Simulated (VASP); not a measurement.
ScGa2AsP2, 6 atoms in the cell. The structure is tetragonal, space group P4/mmm (No. 123). Conventional cell: a = 4.061 Å, b = 4.061 Å, c = 8.287 Å, α = 90.00°, β = 90.00°, γ = 90.00°. Within 3.8 Å of Sc (site symmetry 4/mmm) lie 4 Ga at 2.87 Å. Within 2.7 Å of Ga (site symmetry 4/mmm) lie 4 P at 2.03 Å. Within 3.8 Å of Ga (site symmetry 4/mmm) lie 4 Sc at 2.87 Å. Within 2.7 Å of P (site symmetry mmm) lie 2 Ga at 2.03 Å and 2 As at 2.03 Å. Within 2.7 Å of As (site symmetry 4/mmm) lie 4 P at 2.03 Å. The cell was generated, and may not be a known phase.

```yaml
Program: VASP 6.6.1
Task: single point
Functional: PBE
Potentials_or_basis: VASP PAW PBE potentials, release 64 (Sc_sv, Ga_d, P, As)
Cutoff: 520 eV
k_mesh: 4 × 4 × 2
Occupations: gaussian, width 0.1 eV
Spin: no spin polarisation
Dipole_correction: no
Further_INCAR_settings: ALGO = Normal; EDIFF = 1e-07; NBANDS = 35
```

Potentials or basis: VASP PAW PBE potentials, release 64 (Sc_sv, Ga_d, P, As).

Run with:

```console
$ cat potpaw_PBE.64/Sc_sv/POTCAR potpaw_PBE.64/Ga_d/POTCAR potpaw_PBE.64/P/POTCAR potpaw_PBE.64/As/POTCAR > POTCAR
$ mpirun -np 1 vasp_std > vasp.out
```

Hardware: 1 thread of Intel(R) Xeon(R) 6975P-C (Granite Rapids) (shared host).

Estimate the wall time of this run.

Wall time 31 s on 1 thread of Intel(R) Xeon(R) 6975P-C (Granite Rapids), on a shared host, peak memory 0.25 GiB. Counts: scf iterations 17, k points 12.
